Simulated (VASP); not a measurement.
# La36CO54 (a cell with a defect) in VASP: single point with PBE

Aim: the single point of La36CO54 (a cell with a defect) with PBE.

Everything below comes from runs of VASP 6.6.1. Logs are shortened: lines on timing, memory, paths and dates and some standing lists are left out, and cuts for length are marked.

## (1) The cell of the first run

The cell holds a defect, 91 atoms: a = 11.822 Å, b = 11.822 Å, c = 12.376 Å, α = 90.00°, β = 90.00°, γ = 120.00°.

## (2) Single point, PBE

Input file INCAR:

```
SYSTEM = La36CO54
PREC     = Accurate       ! precision mode
ENCUT    = 520            ! plane-wave cutoff, eV
EDIFF    = 1E-7           ! SCF threshold, eV
ISMEAR   = -1             ! smearing method
SIGMA    = 0.01           ! smearing width, eV
LREAL    = Auto         
LASPH    = .TRUE.         ! aspherical terms in the spheres
NELM     = 80             ! most SCF steps
ALGO     = Normal         ! electronic algorithm
ISIF     = 2              ! what is computed and relaxed
LWAVE    = .FALSE.        ! write WAVECAR
LCHARG   = .TRUE.         ! write CHGCAR
GGA      = PE             ! functional
LELF     = .TRUE.         ! ELF
LVHAR    = .TRUE.       
NBANDS   = 413            ! bands
```

Input file KPOINTS:

```
Automatic mesh
0
G
  1 1 1
  0 0 0
```

Input file POSCAR:

```
La36CO54
1.0
   11.8217180600     -0.0000000900      0.0000000000
   -5.9108589500     10.2379082000      0.0000000000
    0.0000000000      0.0000000000     12.3757188400
La O C
36 54 1
Direct
    0.2214504482      0.1111298322      0.3776405282
    0.1109497170      0.2214758099      0.1221900739
    0.2223655107      0.1106450652      0.8766169578
    0.1104900339      0.2224402647      0.6231414191
    0.2293652263      0.4455352531      0.3713916791
    0.1103060069      0.5574830227      0.1232024596
    0.2187466314      0.4420095327      0.8742941836
    0.1104945312      0.5538395050      0.6226776884
    0.2200487327      0.7782425730      0.3758306132
    0.1107739006      0.8922212264      0.1247489556
    0.2230900352      0.7770194716      0.8742907091
    0.1134969497      0.8875434154      0.6223896244
    0.5573652249      0.1103459836      0.3766347685
    0.4453674984      0.2292800438      0.1282971131
    0.5538456698      0.1106374493      0.8771210901
    0.4420166537      0.2189091752      0.6254849597
    0.5643550621      0.4390778822      0.3989085453
    0.4389539490      0.5644627718      0.1009563175
    0.5579493410      0.4452836420      0.8747403799
    0.4452721934      0.5580876414      0.6250790843
    0.5575361229      0.7784247421      0.3698875240
    0.4391369843      0.8946069705      0.1225348620
    0.5599898928      0.7848021191      0.8733968620
    0.4474334830      0.8908039477      0.6215315732
    0.8920433420      0.1107542731      0.3750418913
    0.7780609586      0.2200286451      0.1239789801
    0.8874626930      0.1135890318      0.8773834587
    0.7769659940      0.2233050957      0.6255472591
    0.8946014021      0.4391809335      0.3772952554
    0.7781488040      0.5575597044      0.1301201183
    0.8907824497      0.4476496556      0.8784357612
    0.7848136173      0.5600146005      0.6264162995
    0.8782684913      0.7696479520      0.3740031638
    0.7695720426      0.8783115548      0.1257760474
    0.8914625157      0.7804643218      0.8770977379
    0.7804160231      0.8915246056      0.6226846375
    0.2240557890      0.1128246120      0.1802624178
    0.1127720347      0.2242292044      0.3196949649
    0.0067676322     -0.0021719280     -0.0013730112
    0.2215901112      0.1105888037      0.6762218913
    0.1104353430      0.2216042541      0.8234178662
   -0.0023758452      0.0067463000      0.5012195316
    0.2200798343      0.4442298105      0.1710955159
    0.1163708563      0.5562378466      0.3225310830
   -0.0022287664      0.3326361141     -0.0037376415
    0.2234561929      0.4452442756      0.6797945322
    0.1101386158      0.5556262958      0.8223990971
    0.0061999903      0.3352745437      0.4990367897
    0.2182361284      0.7790821976      0.1790472965
    0.1074935918      0.8883162294      0.3273748420
   -0.0035597530      0.6650768757      0.0004226825
    0.2259475877      0.7756887311      0.6746793546
    0.1137828560      0.8878905566      0.8207212148
    0.0060964098      0.6658357222      0.5068819097
    0.5561085591      0.1163556096      0.1773032361
    0.4441952644      0.2202368878      0.3287935071
    0.3350487193      0.0064148876      0.0010181227
    0.5555692528      0.1102108974      0.6774395175
    0.4452165946      0.2235243758      0.8199311192
    0.3325760270     -0.0023727474      0.5035766472
    0.5478333346      0.4546502038      0.1957761025
    0.4546322327      0.5479863593      0.3038208971
    0.3344788806      0.3300699678     -0.0002153410
    0.5577278899      0.4448771137      0.6713805563
    0.4447053191      0.5577436258      0.8284245249
    0.3302175770      0.3346943499      0.4998382785
    0.5494660566      0.7902859541      0.1698401545
    0.4423387957      0.8891693364      0.3246331023
    0.3279478630      0.6721598685     -0.0002970333
    0.5573460026      0.7799261230      0.6791899613
    0.4444624861      0.8911691590      0.8215127647
    0.3458842680      0.6580377456      0.4926960671
    0.8882282587      0.1075899547      0.1724937377
    0.7789908896      0.2183218511      0.3207627816
    0.6659283157      0.0062334081     -0.0069932099
    0.8877564576      0.1138779580      0.6790042751
    0.7756455775      0.2261159237      0.8252513759
    0.6647777539     -0.0039068469      0.4991115328
    0.8890845203      0.4424300347      0.1750768604
    0.7901966146      0.5494366585      0.3301304799
    0.6577275885      0.3456963073      0.0070878307
    0.8911203141      0.4445415012      0.6784413179
    0.7798103172      0.5574055714      0.8207249317
    0.6720357858      0.3278993125      0.5002767177
    0.8915762774      0.7778817630      0.1783605485
    0.7779358248      0.8916272633      0.3214013708
    0.6699432509      0.6703036330     -0.0033833994
    0.8916650976      0.7805304486      0.6770240265
    0.7805532383      0.8918069875      0.8228016596
    0.6700465201      0.6701569233      0.5031256027
    0.5787414208      0.5787789787      0.2498386591
```

Potentials or basis: VASP PAW PBE potentials, release 64 (La, O, C).

The run is started by

```
$ cat potpaw_PBE.64/La/POTCAR potpaw_PBE.64/O/POTCAR potpaw_PBE.64/C/POTCAR > POTCAR
$ mpirun -np 1 vasp_gam > vasp.out
```

OUTCAR:

```text
SYSTEM = La36CO54
   PREC = Accurate
   ENCUT = 520
   EDIFF = 1E-7
   ISMEAR = -1
   LREAL = Auto
   LASPH = .TRUE.
   NELM = 80
   ISIF = 2
   GGA = PE

 ion  position               nearest neighbor table
   1  0.221  0.111  0.378-  56 2.36  50 2.36  38 2.38  37 2.44  66 2.74  42 2.76  60 2.78
   2  0.111  0.221  0.122-  43 2.36  73 2.36  37 2.38  38 2.44  63 2.74  39 2.75  45 2.78
   3  0.222  0.111  0.877-  41 2.38  53 2.38  59 2.39  40 2.48  39 2.67  57 2.70  63 2.71
   4  0.110  0.222  0.623-  40 2.38  76 2.38  46 2.39  41 2.48  42 2.68  48 2.70  66 2.72
   5  0.229  0.446  0.371-  38 2.36  44 2.37  62 2.46  43 2.48  72 2.65  66 2.69  48 2.78
   6  0.110  0.557  0.123-  79 2.35  43 2.36  49 2.37  44 2.47  69 2.70  51 2.73  45 2.79
   7  0.219  0.442  0.874-  41 2.34  47 2.36  65 2.38  46 2.41  45 2.72  63 2.80  69 2.82  18 3.60
[... 53 lines left out ...]
  57  0.335  0.006  0.001-  22 2.67   3 2.70  15 2.72  10 2.76  14 2.77  11 2.82
  58  0.556  0.110  0.677-  24 2.35  28 2.36  16 2.36  15 2.47
  59  0.445  0.224  0.820-  19 2.37  15 2.38   3 2.39  16 2.41
  60  0.333  0.998  0.504-  12 2.68  24 2.70  16 2.72   9 2.75   1 2.78  13 2.79
  61  0.548  0.455  0.196-  91 1.48  14 2.46  30 2.50  18 2.53  17 2.54
  62  0.455  0.548  0.304-  91 1.48   5 2.46  21 2.50  17 2.53  18 2.53
  63  0.334  0.330  1.000-  14 2.69  18 2.71   3 2.71   2 2.74  19 2.76   7 2.80
  64  0.558  0.445  0.671-  20 2.38  16 2.38  32 2.39  19 2.52
  65  0.445  0.558  0.828-  19 2.38   7 2.38  23 2.39  20 2.52
  66  0.330  0.335  0.500-   5 2.69  17 2.71   4 2.72   1 2.74  20 2.76  16 2.80
  67  0.549  0.790  0.170-  22 2.27  34 2.33  18 2.46  21 2.48
  68  0.442  0.889  0.325-  13 2.35   9 2.36  21 2.38  22 2.50
  69  0.328  0.672  1.000-  18 2.57  11 2.65   6 2.70  22 2.74   7 2.82
  70  0.557  0.780  0.679-  20 2.37  24 2.37  36 2.39  23 2.40
  71  0.444  0.891  0.822-  15 2.35  11 2.36  23 2.36  24 2.48
  72  0.346  0.658  0.493-  20 2.62   5 2.65  21 2.65
  73  0.888  0.108  0.172-  26 2.36   2 2.36  34 2.42  25 2.51
  74  0.779  0.218  0.321-  25 2.36  29 2.37  13 2.37  26 2.44
  75  0.666  0.006  0.993-  15 2.64  27 2.68  23 2.71  26 2.72  22 2.82
  76  0.888  0.114  0.679-  28 2.35  36 2.38   4 2.38  27 2.46
  77  0.776  0.226  0.825-  15 2.36  31 2.36  27 2.39  28 2.47
  78  0.665  0.996  0.499-  24 2.69  36 2.73  13 2.73  21 2.74  25 2.79  28 2.80
  79  0.889  0.442  0.175-   6 2.35  26 2.36  30 2.38  29 2.50
  80  0.790  0.549  0.330-  29 2.27  33 2.33  17 2.46  30 2.48
  81  0.658  0.346  0.007-  19 2.62  14 2.64  30 2.66
  82  0.891  0.445  0.678-   8 2.35  28 2.36  32 2.36  31 2.48
  83  0.780  0.557  0.821-  19 2.37  31 2.37  35 2.39  32 2.41
  84  0.672  0.328  0.500-  17 2.57  28 2.65  13 2.70  29 2.74  16 2.82
  85  0.892  0.778  0.178-  30 2.33  10 2.34  34 2.37  33 2.43
  86  0.778  0.892  0.321-  21 2.34  25 2.34  33 2.37  34 2.42
  87  0.670  0.670  0.997-  34 2.66  18 2.70  35 2.71  19 2.75  23 2.76  30 2.80
  88  0.892  0.781  0.677-  32 2.34  12 2.37  36 2.37  35 2.48
  89  0.781  0.892  0.823-  23 2.34  27 2.37  35 2.37  36 2.48
  90  0.670  0.670  0.503-  33 2.66  17 2.70  36 2.71  20 2.75  32 2.76  21 2.80
  91  0.579  0.579  0.250-  62 1.48  61 1.48  18 2.42  17 2.42

  LATTYP: Found a hexagonal cell.
 ALAT       =    11.8217180600
 C/A-ratio  =     1.0468629667

  Lattice vectors:

 A1 = (  11.8217180600,  -0.0000000900,   0.0000000000)
 A2 = (  -5.9108589500,  10.2379082000,   0.0000000000)
 A3 = (   0.0000000000,   0.0000000000,  12.3757188400)

Analysis of symmetry for initial positions (statically):
=====================================================================
 Subroutine PRICEL returns:
 Original cell was already a primitive cell.

 Routine SETGRP: Setting up the symmetry group for a
[... 264 lines left out ...]
 SYSTEM =  La36CO54
   PREC   = accura    normal or accurate (medium, high low for compatibility)
   ISTART =      0    job   : 0-new  1-cont  2-samecut
   ICHARG =      2    charge: 1-file 2-atom 10-const
   ISPIN  =      1    spin polarized calculation?
   LNONCOLLINEAR =      F non collinear calculations
   LSORBIT =      F    spin-orbit coupling
   LASPH  =      T    aspherical Exc in radial PAW
   ENCUT  =  520.0 eV  38.22 Ry    6.18 a.u.  21.98 21.98 23.01*2*pi/ulx,y,z
   NELM   =     80;   NELMIN=  2; NELMDL= -5     # of ELM steps
   EDIFF  = 0.1E-06   stopping-criterion for ELM
   LREAL  =      T    real-space projection
   EDIFFG = 0.1E-05   stopping-criterion for IOM
   NSW    =      0    number of steps for IOM
   IBRION =     -1    ionic relax: 0-MD 1-quasi-New 2-CG
   NFREE  =      0    steps in history (QN), initial steepest desc. (CG)
   ISIF   =      2    stress and relaxation
   ISYM   =      2    0-nonsym 1-usesym 2-fastsym
   POTIM  = 0.5000    time-step for ionic-motion
   TEBEG  =    0.0;   TEEND  =   0.0 temperature during run
   PSTRESS=    0.0 pullay stress
   NELECT =     724.0000    total number of electrons
   NUPDOWN=      -1.0000    fix difference up-down
   EMIN   =  10.00;   EMAX   =-10.00  energy-range for DOS
   EFERMI =   0.00;   METHOD = LEGACY
   ISMEAR =    -1;   SIGMA  =   0.01  broadening in eV -4-tet -1-fermi 0-gaus
   EFERMI_NEDOS =   21; number of points for ismear=-14 and -15
   IALGO  =     38    algorithm
   IMIX   =      4    mixing-type and parameters
     AMIX     =   0.40;   BMIX     =  1.00
     AMIX_MAG =   1.60;   BMIX_MAG =  1.00
  volume/ion in A,a.u.               =      16.46       111.08
  Fermi-wavevector in a.u.,A,eV,Ry     =   1.284794  2.427909 22.459088  1.650696
  Thomas-Fermi vector in A             =   2.416967
   LORBIT       =      0    0 simple, 1 ext, 2 COOP (PROOUT), +10 PAW based schemes
   GGA     = PE    functional components
   LHFCALC =     F    Hartree Fock is set to
   AEXX    =    0.0000 exact exchange contribution
   IVDW    =     0    specifies the selected vdW correction
   LEPSILON=     F    determine dielectric tensor
   LRPA    =     F    only Hartree local field effects (RPA)
 non-spin polarized calculation
  energy-cutoff  :      520.00
  volume of cell :     1497.83
 maximum number of plane-waves:     20145
 NGX is ok and might be reduce to    90

 number of electron     723.9999973 magnetization

 Free energy of the ion-electron system (eV)
  ---------------------------------------------------
  ext. energy  EPLUGINS =         0.00000000
  ---------------------------------------------------
  free energy    TOTEN  =      -756.91020328 eV

  energy without entropy =     -756.91020328  energy(sigma->0) =     -756.91020328

 E-fermi :   8.3659     XC(G=0): -10.4203

 val. band max:        8.0647157722   @ k =   0.0000   0.0000   0.0000
 cond. band min:       9.7058669325   @ k =   0.0000   0.0000   0.0000
 fundamental gap:      1.6411511603
 Fermi energy:         8.3658726210

 k-point     1 :       0.0000    0.0000    0.0000
  band No.  band energies     occupation
      1     -24.0286      2.00000
      2     -23.9673      2.00000
      3     -23.9497      2.00000
      4     -23.9376      2.00000
      5     -23.9317      2.00000
      6     -23.8814      2.00000
[... 366 lines left out ...]
    373      10.1572      0.00000
    374      10.1808      0.00000
 [bands above 374 left out]

------------------------ aborting loop because EDIFF is reached ----------------------------------------

  FORCE on cell =-STRESS in cart. coord.  units (eV):
  Direction    XX          YY          ZZ          XY          YZ          ZX
  --------------------------------------------------------------------------------------
  -------------------------------------------------------------------------------------
  Total        1.5921668      1.0473176      3.3838319     -0.4561214     -2.4558085      4.2461391
  in kB        1.7030872      1.1202804      3.6195710     -0.4878977     -2.6268956      4.5419520
  external PRESSURE =       2.1476462 kB  Pullay stress =       0.0000000 kB

 VOLUME and BASIS-vectors are now :
 -----------------------------------------------------------------------------
  energy-cutoff  :      520.00
  volume of cell :     1497.83
      direct lattice vectors                 reciprocal lattice vectors
    11.821718060 -0.000000090  0.000000000     0.084590074  0.048838101  0.000000000
    -5.910858950 10.237908200  0.000000000     0.000000001  0.097676203  0.000000000
     0.000000000  0.000000000 12.375718840     0.000000000  0.000000000  0.080803387

 POSITION                                       TOTAL-FORCE (eV/Angst)
 -----------------------------------------------------------------------------------
      1.96105      1.13774      4.67357        -0.004674      0.001562     -0.015822
      0.00250      2.26745      1.51219         0.005385     -0.001098      0.015279
      1.97473      1.13277     10.84877        -0.000263     -0.000731     -0.012382
     -0.00863      2.27732      7.71182         0.000163      0.000147      0.010406
      0.07799      4.56135      4.59624         0.010465     -0.000557     -0.015438
     -1.99120      5.70746      1.52472         0.004723     -0.001726      0.014590
[... 83 lines left out ...]
      3.95990      6.86101      6.22654         0.002098     -0.002806     -0.000752
      3.42064      5.92549      3.09193         0.095208      0.161645      0.003675
 -----------------------------------------------------------------------------------
    total drift:                               -0.002099     -0.008745      0.003799

  FREE ENERGIE OF THE ION-ELECTRON SYSTEM (eV)
  ---------------------------------------------------
  free  energy   TOTEN  =      -756.9102032810 eV

  energy  without entropy=     -756.9102032810  energy(sigma->0) =     -756.91020328
```

Run time: 45 min. Hardware: 1 thread of AMD EPYC 7R13 (Zen 3), shared host; peak memory 1.5 GiB.

Results:

* Free energy: -756.9102 eV
* Pressure: 0.2 GPa
* Largest force: 0.188 eV/Å
* Band gap on the k mesh: 1.64 eV

Forces on the atoms (eV/Å):
```
La  -0.005  0.002 -0.016
La   0.005 -0.001  0.015
La   0.000 -0.001 -0.012
La   0.000  0.000  0.010
La   0.010 -0.001 -0.015
La   0.005 -0.002  0.015
La   0.000 -0.003 -0.014
La   0.001  0.005  0.013
La  -0.001  0.001 -0.014
La  -0.005  0.001  0.015
La   0.004 -0.005 -0.010
La   0.000  0.001  0.013
La  -0.004  0.001 -0.016
La  -0.009  0.007  0.022
La   0.003 -0.001 -0.011
La  -0.001 -0.006  0.014
La  -0.007 -0.007 -0.018
La  -0.005 -0.004  0.004
La   0.000 -0.002 -0.008
La  -0.006  0.002  0.008
La   0.002 -0.001 -0.014
La   0.000 -0.001  0.018
La  -0.005  0.004 -0.010
La   0.002  0.002  0.010
La   0.007 -0.004 -0.014
La   0.004  0.002  0.013
La   0.001 -0.001 -0.010
La  -0.001 -0.002  0.014
La   0.004  0.001 -0.021
La   0.002  0.000  0.010
La   0.006 -0.002 -0.014
La   0.000 -0.001  0.015
La  -0.002  0.003 -0.011
La  -0.001 -0.001  0.014
La   0.000  0.003 -0.009
La  -0.003  0.000  0.012
O    0.003  0.001 -0.007
O   -0.005 -0.002  0.006
O    0.001 -0.003 -0.002
O    0.003  0.000 -0.005
O    0.000  0.003  0.005
O   -0.005  0.000  0.002
O    0.003  0.005 -0.010
O   -0.008 -0.004  0.006
O   -0.001 -0.001 -0.003
O    0.002  0.003 -0.001
O    0.002  0.001  0.001
O   -0.002 -0.005  0.002
O    0.002  0.000 -0.010
O    0.005 -0.002  0.003
O   -0.006 -0.005 -0.001
O    0.000  0.000 -0.001
O   -0.002  0.003  0.005
O    0.000  0.002  0.003
O    0.002 -0.004 -0.005
O    0.005  0.001  0.008
O    0.000 -0.002 -0.007
O    0.002  0.001 -0.002
O   -0.002  0.002  0.003
O   -0.001  0.002  0.002
O    0.039 -0.133 -0.068
O   -0.125 -0.031  0.078
O    0.000  0.001  0.000
O    0.000 -0.001 -0.005
O    0.003 -0.002  0.004
O    0.001  0.001  0.005
O   -0.005  0.004 -0.011
O    0.000  0.002  0.004
O   -0.005  0.001 -0.004
O    0.002 -0.003 -0.002
O   -0.003  0.003  0.003
O    0.002 -0.005  0.002
O   -0.005  0.004 -0.002
O   -0.002  0.002  0.012
O   -0.001  0.003 -0.004
O    0.001 -0.002 -0.005
O    0.001  0.000 -0.003
O    0.001  0.000  0.004
O   -0.004  0.004 -0.003
O    0.001  0.000  0.005
O   -0.002  0.005 -0.002
O   -0.004  0.002 -0.003
O   -0.002  0.000 -0.002
O    0.003  0.002  0.003
O    0.002 -0.001 -0.003
O   -0.002  0.002  0.003
O    0.004 -0.005  0.002
O    0.004  0.002 -0.004
O    0.002  0.001  0.002
O    0.002 -0.003 -0.001
C    0.095  0.162  0.004
```

Stress tensor (GPa, compression positive):
```
 0.17 -0.05  0.45
-0.05  0.11 -0.26
 0.45 -0.26  0.36
```

Caveat: the k points lie up to 0.61 Å⁻¹ apart; spin-orbit coupling is left out, which moves the levels of the heavy elements.
